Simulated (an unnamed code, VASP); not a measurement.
## P in VASP and in the unnamed code

The input POSCAR:

```
P
1.0
    4.6274954316      0.0000000000      0.0000000000
    0.0000000000      3.2918635005      0.0000000000
    0.0000000000      0.0000000000     27.8195791164
P
4
Direct
    0.0912379300      0.0000000000      0.3789328423
    0.4087620700      0.5000000000      0.3789328423
    0.5912379300      0.5000000000      0.3040393882
    0.9087620700      0.0000000000      0.3040393882
```

File INCAR.step1:

```
SYSTEM = P
ALGO = Normal
DIPOL = 0.5 0.5 0.341
EDIFF = 1E-5
ENCUT = 400
GGA = PE
GGA_COMPAT = .FALSE.
IDIPOL = 3
ISIF = 2
ISMEAR = 0
LASPH = .TRUE.
LDIPOL = .TRUE.
LREAL = .FALSE.
LWAVE = .TRUE.
NBANDS = 18
NELM = 120
NELMDL = -8
PREC = Accurate
SIGMA = 0.01
```

The input INCAR.step2:

```
SYSTEM = P
ALGO = Normal
DIPOL = 0.5 0.5 0.341
EDIFF = 1E-6
ENCUT = 400
GGA = PE
GGA_COMPAT = .FALSE.
HFSCREEN = 0.2079
IDIPOL = 3
ISIF = 2
ISMEAR = 0
ISTART = 1
LASPH = .TRUE.
LCHARG = .TRUE.
LDIPOL = .TRUE.
LELF = .TRUE.
LHFCALC = .TRUE.
LREAL = .FALSE.
LVACPOTAV = .TRUE.
LVHAR = .TRUE.
LWAVE = .FALSE.
NBANDS = 18
NELM = 120
PREC = Accurate
PRECFOCK = Normal
SIGMA = 0.01
```

KPOINTS

```
k-points
0
G
  4 6 1
  0 0 0
```

Input for the unnamed code:

```yaml
crystal:
  lattice:
    - [4.6274954316, 0.0, 0.0]
    - [0.0, 3.2918635005, 0.0]
    - [0.0, 0.0, 27.8195791164]
  atoms:
    - { symbol: P, position: [0.09123793, 0.0, 0.3789328423] }
    - { symbol: P, position: [0.40876207, 0.5, 0.3789328423] }
    - { symbol: P, position: [0.59123793, 0.5, 0.3040393882] }
    - { symbol: P, position: [0.90876207, 0.0, 0.3040393882] }
  periodic: [true, true, false]
kpoints:
  mp_grid: { grid: [4, 6, 1] }
  band_path:
    path:
      - [0.0, 0.0, 0.0]
      - [0.5, 0.0, 0.0]
      - [0.5, 0.5, 0.0]
      - [0.0, 0.5, 0.0]
      - [0.0, -0.049479, 0.0]
    npoints: 1
hamiltonian:
  xc: hse06
scf:
  occupations: { method: fixed }
  n_extra_bands: 5
output:
  forces: true
  stress: true
  eigenvalues: true
```

Alike in both runs: task single point; functional HSE06; k mesh 4 × 6 × 1; no spin polarisation.

```csv
,VASP,unnamed code
version,VASP 6.6.1,unnamed code
potentials or method,"VASP PAW PBE potentials, release 64 (P)","plane waves, PAW"
plane-wave cutoff (eV),400,420
occupations,"gaussian, width 0.01 eV",fixed
valence electrons in the cell,20,20
```

The unnamed code gave:

| Property | Result |
| --- | --- |
| gap on the k mesh at the Fermi level (eV) | 1.60 |
| rms of the force components (eV/Å) | 0.077 |

Q: Estimate VASP's values.

A: gap on the k mesh at the Fermi level (eV): 1.61; rms of the force components (eV/Å): 0.105.

Atom by atom the forces differ by 0.047 eV/Å (rms over components). The unnamed code's warnings: stress exchange threshold loose, stress scf threshold loose.

Run times:

|  | VASP | unnamed code |
| --- | --- | --- |
| wall time | not given | 165 s |
| run on | 1 core | 4 threads |
| processor | Intel Xeon Platinum 8488C (Sapphire Rapids) | Intel Xeon Platinum 8375C (Ice Lake) |
| launch command | `mpirun -np 1 vasp_std > vasp.out` | `dft run input.yaml --threads 4 --pin off --max-ram 7372MiB --backend cpu --events-out ev --progress --plain --runs-dir out` |

Each time is that of a single run on a host shared with other jobs, which can slow it. A time includes anything else that the run computed. The unnamed code was a development build.
